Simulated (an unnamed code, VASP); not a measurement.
## One calculation of Al3InAs4, two programs

```
Al In As
1.0
     6.02386    0.00000    0.00000
     0.00000    6.02386    0.00000
     0.00000    0.00000    6.02386
Al In As
3 1 4
Direct
  0.50000 0.00000 0.00000
  0.00000 0.00000 0.50000
  0.00000 0.50000 0.00000
  0.50000 0.50000 0.50000
  0.76020 0.23980 0.76020
  0.76020 0.76020 0.23980
  0.23980 0.23980 0.23980
  0.23980 0.76020 0.76020
```

Alike in both runs: functional PBE; k mesh 6 × 6 × 6; occupations gaussian, width 0.02 eV; no spin polarisation.

The unnamed code relaxed the structure, and its values are those at the end. VASP's run is a single point on that final structure, the one shown.

|  | VASP | unnamed code |
| --- | --- | --- |
| version | VASP 6.6.1 | unnamed code |
| potentials or method | VASP PAW PBE potentials, release 64 (Al, In_d, As_d) | scalar-relativistic, plane waves, PAW |
| plane-wave cutoff (eV) | 510 | 420 |
| valence electrons in the cell | 82 | 82 |

|  | VASP | unnamed code | unnamed code less VASP |
| --- | --- | --- | --- |
| gap on the k mesh at the Fermi level (eV) | 0.51 | 0.51 | +0.001 |
| least direct gap on the mesh (eV) | 0.51 | 0.51 | +0.001 |
| pressure (GPa) | -4.8 | -4.8 | +0.01 |

With one functional, cell and mesh, what is left measures potentials, basis and numerics. The unnamed code's warnings: stress scf threshold loose.

Cost of the runs:

|  | unnamed code | VASP |
| --- | --- | --- |
| wall time | 18 s | not given |
| run on | 4 threads | 1 core |
| processor | Intel Xeon Platinum 8375C (Ice Lake) | AMD EPYC 7R13 (Zen 3) |
| launch command | `dft run input.yaml --threads 4 --pin off --max-ram 8192MiB --backend cpu --events-out ev --progress --plain --runs-dir out` | `mpirun -np 1 vasp_std > vasp.out` |

Each run was timed once on a host shared with other jobs, which can slow it. The unnamed code's time covers its whole relaxation, of 5 steps. The unnamed code was a development build.
